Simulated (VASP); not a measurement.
# Re (P6_3/mmc) in VASP: a series of runs, part 2 of 2

VASP 6.6.1. The steps go on from the part before.

## 3. Single point, PBE

This run uses another cell than the first one, of 14.94 Å³/atom.

Input file INCAR:

```
PREC = Accurate ; ENCUT = 520
EDIFF = 1E-7 ; ISMEAR = 0
SIGMA = 0.1 ; LREAL = F
LASPH = T ; NELM = 60
ALGO = Fast ; ISIF = 2
LWAVE = F ; LCHARG = F
GGA = PE ; NBANDS = 22
```

Input file KPOINTS:

```
regular mesh
0
Gamma
  18 18 6
```

Input file POSCAR:

```
Re
1.0
    2.7767253403      0.0000000000      0.0000000000
   -1.3883626701      2.4047146840      0.0000000000
    0.0000000000      0.0000000000      8.9505499593
Re
4
Direct
    0.0000000000      0.0000000000      0.0000000000
    0.3333333333      0.6666666667      0.2500000000
    0.0000000000      0.0000000000      0.5000000000
    0.6666666667      0.3333333333      0.7500000000
```

Potentials or basis: VASP PAW PBE potentials, release 64 (Re).

Run with:

```bash
> cat potpaw_PBE.64/Re/POTCAR > POTCAR
> mpirun -np 1 vasp_std > vasp.out
```

OUTCAR:

```text
PREC = Accurate
   ENCUT = 520
   EDIFF = 1E-7
   ISMEAR = 0
   LREAL = F
   LASPH = T
   NELM = 60
   ISIF = 2
   GGA = PE

 ion  position               nearest neighbor table
   1  0.000  0.000  0.000-   2 2.75   4 2.75   2 2.75   4 2.75   4 2.75   2 2.75
   2  0.333  0.667  0.250-   1 2.75   3 2.75   1 2.75   3 2.75   1 2.75   3 2.75
   3  0.000  0.000  0.500-   2 2.75   4 2.75   2 2.75   4 2.75   4 2.75   2 2.75
   4  0.667  0.333  0.750-   1 2.75   3 2.75   1 2.75   3 2.75   1 2.75   3 2.75

[... 804 lines left out ...]
  Direction    XX          YY          ZZ          XY          YZ          ZX
  --------------------------------------------------------------------------------------
  -------------------------------------------------------------------------------------
  Total       -0.1799657     -0.1799657     -0.2154648     -0.0000000      0.0000000      0.0000000
  in kB       -4.8245189     -4.8245189     -5.7761788     -0.0000000      0.0000000      0.0000000
  external PRESSURE =      -5.1417388 kB  Pullay stress =       0.0000000 kB

 VOLUME and BASIS-vectors are now :
 -----------------------------------------------------------------------------
  energy-cutoff  :      520.00
  volume of cell :       59.76
      direct lattice vectors                 reciprocal lattice vectors
     2.776725340  0.000000000  0.000000000     0.360136448  0.207924875  0.000000000
    -1.388362670  2.404714684  0.000000000     0.000000000  0.415849750  0.000000000
     0.000000000  0.000000000  8.950549959     0.000000000  0.000000000  0.111724978

 POSITION                                       TOTAL-FORCE (eV/Angst)
 -----------------------------------------------------------------------------------
      0.00000      0.00000      0.00000        -0.000000      0.000000      0.000000
     -0.00000      1.60314      2.23764         0.000000      0.000000      0.000000
      0.00000      0.00000      4.47527        -0.000000      0.000000      0.000000
      1.38836      0.80157      6.71291        -0.000000      0.000000     -0.000000
 -----------------------------------------------------------------------------------
    total drift:                               -0.000000      0.000000      0.000000

  FREE ENERGIE OF THE ION-ELECTRON SYSTEM (eV)
  ---------------------------------------------------
  free  energy   TOTEN  =       -49.7130454616 eV

  energy  without entropy=      -49.7004514308  energy(sigma->0) =      -49.70674845
```

stdout:

```text
POSCAR found type information on POSCAR Re
 POSCAR found :  1 types and       4 ions
 scaLAPACK will be used
 LDA part: xc-table for (Slater+PW92), standard interpolation
 POSCAR, INCAR and KPOINTS ok, starting setup
 FFT: planning ... GRIDC
 FFT: planning ... GRID_SOFT
 FFT: planning ... GRID
 WAVECAR not read
 entering main loop
WARNING in EDDRMM: call to ZHEGV failed, returncode =   8  4     14
WARNING in EDDRMM: call to ZHEGV failed, returncode =   8  4     15
WARNING in EDDRMM: call to ZHEGV failed, returncode =   8  4     17
```

Wall time 2.5 min (1 thread of Intel Xeon 6975P-C (Granite Rapids), shared host); peak memory 0.3 GiB.

What came out:

```
Free energy            : -49.7130 eV
Pressure               : -0.5 GPa
Band gap on the k mesh : zero (bands 14 and 15 overlap by 2.49 eV)
```

Stress tensor (GPa, compression positive):
```
-0.48  0.00  0.00
 0.00 -0.48  0.00
 0.00  0.00 -0.58
```

Levels at points of the mesh, in eV from the Fermi level:
| k point | band 12 | band 13 | band 14 | band 15 | band 16 | band 17 |
| --- | --- | --- | --- | --- | --- | --- |
| (0.00, 0.00, 0.00) | -1.22 | -1.22 | -1.11 | -1.11 | 0.50 | 0.60 |
| (0.50, 0.00, 0.00) | 0.29 | 0.29 | 1.10 | 2.05 | 3.80 | 3.82 |
| (0.00, 0.00, 0.50) | -1.44 | -1.44 | -1.44 | -1.11 | -1.11 | 1.13 |
| (0.50, 0.00, 0.50) | -0.68 | 0.26 | 0.26 | 2.64 | 2.64 | 3.85 |

Caveat: spin-orbit coupling is left out, which moves the levels of the heavy elements.

## 4. Single point, PBE

This run uses another cell than the first one, of 14.96 Å³/atom.

Input file INCAR:

```
SYSTEM = Re
PREC = Accurate
ENCUT = 520
EDIFF = 1E-6
ISMEAR = -1
SIGMA = 0.15
LREAL = .FALSE.
LASPH = .TRUE.
NELM = 100
ALGO = Fast
ISIF = 2
LWAVE = .FALSE.
LCHARG = .FALSE.
GGA = PE
NBANDS = 22
```

Input file KPOINTS:

```
Automatic mesh
0
G
  18 18 6
  0 0 0
```

Input file POSCAR:

```
Re
1.0
    2.7783604656      0.0000000000      0.0000000000
   -1.3891802328      2.4061307441      0.0000000000
    0.0000000000      0.0000000000      8.9500980733
Re
4
Direct
    0.0000000000      0.0000000000      0.0000000000
    0.3333333333      0.6666666667      0.2500000000
    0.0000000000      0.0000000000      0.5000000000
    0.6666666667      0.3333333333      0.7500000000
```

Run with:

```bash
> cat potpaw_PBE.64/Re/POTCAR > POTCAR
> mpirun -np 1 vasp_std > vasp.out
```

It took 2.1 min on 1 thread of Intel Xeon 6975P-C (Granite Rapids), shared host; peak memory 0.3 GiB.

It converged, with:

| Quantity | Value |
| --- | --- |
| Free energy | -49.8122 eV |
| Pressure | -0.5 GPa |
| Band gap on the k mesh | zero (bands 14 and 15 overlap by 2.48 eV) |

Stress tensor (GPa, compression positive):
```
-0.47  0.00  0.00
 0.00 -0.47  0.00
 0.00  0.00 -0.58
```

Levels at points of the mesh, in eV from the Fermi level:
```
           k point  band 11  band 12  band 13  band 14  band 15  band 16  band 17  band 18
(0.00, 0.00, 0.00)    -1.59    -1.23    -1.23    -1.12    -1.12     0.49     0.59     0.59
(0.50, 0.00, 0.00)    -0.82     0.28     0.28     1.08     2.04     3.76     3.80     3.94
(0.00, 0.00, 0.50)    -1.45    -1.45    -1.45    -1.45    -1.11    -1.11     1.12     1.12
(0.50, 0.00, 0.50)    -0.69    -0.69     0.25     0.25     2.63     2.63     3.83     3.83
```

Caveat: spin-orbit coupling is left out, which moves the levels of the heavy elements.

## 5. Overview

| cell | smearing | further INCAR settings | gap on the mesh (eV) | pressure (GPa) |
| --- | --- | --- | --- | --- |
| a = 2.766, b = 2.766, c = 8.911 Å, angles 90.0, 90.0, 120.0°, 4 atoms | fermi-dirac 0.15 eV | ALGO = Fast; EDIFF = 1e-06; NBANDS = 22 | none | 4.6 |
| a = 2.777, b = 2.777, c = 8.951 Å, angles 90.0, 90.0, 120.0°, 4 atoms | gaussian 0.1 eV | ALGO = Fast; EDIFF = 1e-07; NBANDS = 22 | none | -0.5 |
| a = 2.778, b = 2.778, c = 8.950 Å, angles 90.0, 90.0, 120.0°, 4 atoms | fermi-dirac 0.15 eV | ALGO = Fast; EDIFF = 1e-06; NBANDS = 22 | none | -0.5 |

Alike in all rows: task single point; level PBE; potentials or basis VASP PAW PBE potentials, release 64 (Re); no spin polarisation; k mesh 18 × 18 × 6; cutoff (eV) 520.

Caveats: spin-orbit coupling is left out, which moves the levels of the heavy elements; the cell stands under pressure (at least some runs).

Total energies depend on the potentials used, so only differences within one code and one set of settings carry meaning.
